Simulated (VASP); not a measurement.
A run of VASP 6.6.1 is set up as follows.

File INCAR:

```
PREC = Accurate
ENCUT = 400
EDIFF = 1E-8
ISMEAR = 0
SIGMA = 0.01
LREAL = F
LASPH = T
NELM = 120
ALGO = Normal
ISIF = 2
LWAVE = F
LCHARG = F
GGA = PE
LEPSILON = T
GGA_COMPAT = F
```

Contents of KPOINTS:

```
Automatic mesh
0
Gamma
  10 10 10
```

Contents of POSCAR:

```
NaH
1.0
    0.0000000000      2.4400000000      2.4400000000
    2.4400000000      0.0000000000      2.4400000000
    2.4400000000      2.4400000000      0.0000000000
Na H
1 1
Direct
    0.0000000000      0.0000000000      0.0000000000
    0.5000000000      0.5000000000      0.5000000000
```

Potentials or basis: VASP PAW PBE potentials, release 64 (Na_pv, H).

The run is started by

```bash
$ cat potpaw_PBE.64/Na_pv/POTCAR potpaw_PBE.64/H/POTCAR > POTCAR
$ mpirun -np 1 vasp_std > vasp.out
```

(1) Estimate the electronic dielectric tensor (diagonal).

(2) What does it give for the Born charges (mean of the diagonal)?

(3) What does it give for the band gap on the k mesh?

Answers

(1) 3.12.

(2) Na +0.98; H -0.98 e.

(3) 3.72 eV (least direct gap 4.55 eV).

Time and hardware: the VASP run behind this (2 atoms in its input) took 89 s (wall time) on one MPI rank of AMD EPYC 7R43 (Zen 3). The host was shared with other jobs.
